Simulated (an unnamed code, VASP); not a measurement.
# Ru in VASP and in the unnamed code

The input INCAR:

```
SYSTEM = Ru
PREC     = Accurate       ! precision mode
ENCUT    = 600            ! plane-wave cutoff, eV
EDIFF    = 1E-6           ! SCF threshold, eV
ISMEAR   = 0              ! smearing method
SIGMA    = 0.1            ! smearing width, eV
LREAL    = .False.        ! projectors in reciprocal space
LASPH    = .True.         ! aspherical terms in the spheres
NELM     = 60             ! most SCF steps
ALGO     = Fast           ! electronic algorithm
ISIF     = 3              ! what is computed and relaxed
LWAVE    = .False.        ! write WAVECAR
LCHARG   = .False.        ! write CHGCAR
GGA      = PE             ! functional
IBRION   = 2              ! ionic algorithm
NSW      = 100            ! ionic steps
EDIFFG   = -0.005         ! ionic threshold
```

The input KPOINTS:

```
Automatic mesh
0
Gamma
  18 18 10
  0 0 0
```

Contents of POSCAR:

```
Ru
1.0
    2.7013330710      0.0000000000      0.0000000000
   -1.3506665355      2.3394230636      0.0000000000
    0.0000000000      0.0000000000      4.3652670701
Ru
2
Direct
    0.3333333333      0.6666666667      0.2500000000
    0.6666666667      0.3333333333      0.7500000000
```

Input for the unnamed code:

```yaml
crystal:
  lattice:
    - [2.701333071, 0.0, 0.0]
    - [-1.3506665355, 2.3394230636, 0.0]
    - [0.0, 0.0, 4.3652670701]
  atoms:
    - { symbol: Ru, position: [0.3333333333, 0.6666666667, 0.25] }
    - { symbol: Ru, position: [0.6666666667, 0.3333333333, 0.75] }
basis:
  ecutwfc: 420
kpoints:
  mp_grid: { grid: [18, 18, 10] }
hamiltonian:
  xc: pbe
scf:
  occupations: { method: gaussian, width: 0.1 }
output:
  forces: true
  stress: true
  eigenvalues: true
relax:
  adjacent_minimum: "off"
  f_tol: 0.005
  max_steps: 80
  cell: { stress_tol: 0.05 }
```

Alike in both runs: task relaxation of cell and atoms; functional PBE; k mesh 18 × 18 × 10; occupations gaussian, width 0.1 eV; no spin polarisation.

|  | VASP | unnamed code |
| --- | --- | --- |
| version | VASP 6.6.1 | unnamed code |
| potentials or method | VASP PAW PBE potentials, release 64 (Ru_pv) | scalar-relativistic, plane waves, PAW |
| plane-wave cutoff (eV) | 600 | 420 |
| valence electrons in the cell | 28 | 32 |

```tsv
	VASP	unnamed code	unnamed code less VASP
gap on the k mesh at the Fermi level, each at its own relaxed structure (eV)	none	none	-
relaxed volume (Å³/atom)	13.76	13.76	+0.002
relaxed length of the cell vector where the two differ most in proportion (Å)	4.296	4.297	+0.0008
```

A gap of «none» marks a metal or a gap that the smearing closes. VASP's potentials hold 28 valence electrons a cell and the unnamed code's 32, so a difference there can come from the potentials and not from the codes.

How long it took:

|  | VASP | unnamed code |
| --- | --- | --- |
| wall time | not given | 22 s |
| run on | 1 core | 2 threads |
| processor | Intel Xeon 6975P-C (Granite Rapids) | Arm Neoverse V1 |
| launch command | `mpirun -np 1 vasp_std > vasp.out` | `dft run input.yaml --threads 2 --pin off --max-ram 5120MiB --backend cpu --events-out ev --progress --plain --runs-dir out` |

Each time is that of a single run on a host shared with other jobs, which can slow it. The unnamed code's time covers its whole relaxation, of 7 steps. The unnamed code was a development build. These times show the scale of the cost.
